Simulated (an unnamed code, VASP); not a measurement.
**CdSe4 in VASP and in the unnamed code**

Contents of INCAR:

```
ALGO = Fast
EDIFF = 1E-6
EDIFFG = -0.01
ENCUT = 600
GGA = PE
IBRION = 2
ISIF = 3
ISMEAR = 0
LASPH = True
LCHARG = False
LREAL = False
LWAVE = False
NELM = 80
NSW = 100
PREC = Accurate
SIGMA = 0.1
```

The input KPOINTS:

```
k-points
0
Gamma
  10 10 10
```

Contents of POSCAR:

```
CdSe4
1.0
   -4.1550347883      4.1550347883      2.1786463073
    4.1550347883     -4.1550347883      2.1786463073
    4.1550347883      4.1550347883     -2.1786463073
Cd Se
1 4
Direct
    0.0000000000      0.0000000000      0.0000000000
    0.7187840955      0.8183352834      0.5371193788
    0.8183352834      0.2812159045      0.0995511879
    0.1816647166      0.7187840955      0.9004488121
    0.2812159045      0.1816647166      0.4628806212
```

Input for the unnamed code:

```yaml
crystal:
  lattice:
    - [-4.1550347883, 4.1550347883, 2.1786463073]
    - [4.1550347883, -4.1550347883, 2.1786463073]
    - [4.1550347883, 4.1550347883, -2.1786463073]
  atoms:
    - { symbol: Cd, position: [0.0, 0.0, 0.0] }
    - { symbol: Se, position: [0.7187840955, 0.8183352834, 0.5371193788] }
    - { symbol: Se, position: [0.8183352834, 0.2812159045, 0.0995511879] }
    - { symbol: Se, position: [0.1816647166, 0.7187840955, 0.9004488121] }
    - { symbol: Se, position: [0.2812159045, 0.1816647166, 0.4628806212] }
basis:
  ecutwfc: 420
kpoints:
  mp_grid: { grid: [10, 10, 10] }
hamiltonian:
  xc: pbe
scf:
  occupations: { method: gaussian, width: 0.1 }
output:
  forces: true
  stress: true
  eigenvalues: true
relax:
  adjacent_minimum: "off"
  f_tol: 0.01
  max_steps: 80
  cell: { stress_tol: 0.05 }
```

Change from the starting cell: species swapped into the MnAu4 type (I4/m, No. 87).

Alike in both runs: task relaxation of cell and atoms; functional PBE; k mesh 10 × 10 × 10; occupations gaussian, width 0.1 eV; no spin polarisation.

|  | VASP | unnamed code |
| --- | --- | --- |
| version | VASP 6.6.1 | unnamed code |
| potentials or method | VASP PAW PBE potentials, release 64 (Cd, Se) | scalar-relativistic, plane waves, PAW |
| plane-wave cutoff (eV) | 600 | 420 |
| valence electrons in the cell | 36 | 84 |

|  | VASP | unnamed code | unnamed code less VASP |
| --- | --- | --- | --- |
| gap on the k mesh at the Fermi level, each at its own relaxed structure (eV) | none | none | - |
| relaxed volume (Å³/atom) | 30.30 | 30.26 | -0.042 |
| relaxed length of the cell vector where the two differ most in proportion (Å) | 6.278 | 6.273 | -0.0045 |

A gap of «none» marks a metal or a gap that the smearing closes. VASP's potentials hold 36 valence electrons a cell and the unnamed code's 84, so a difference there can come from the potentials and not from the codes.

Run times:

- unnamed code: 7.6 min of wall time on 1 thread of an Intel Xeon at 2.5 GHz (Skylake/Cascade Lake), started by `dft run input.yaml --threads 1 --pin off --max-ram 2560MiB --backend cpu --events-out ev --progress --plain --runs-dir out`.

Each run was timed once on a shared host, so it is rough. The unnamed code's time covers its whole relaxation, of 4 steps. The unnamed code was a development build.
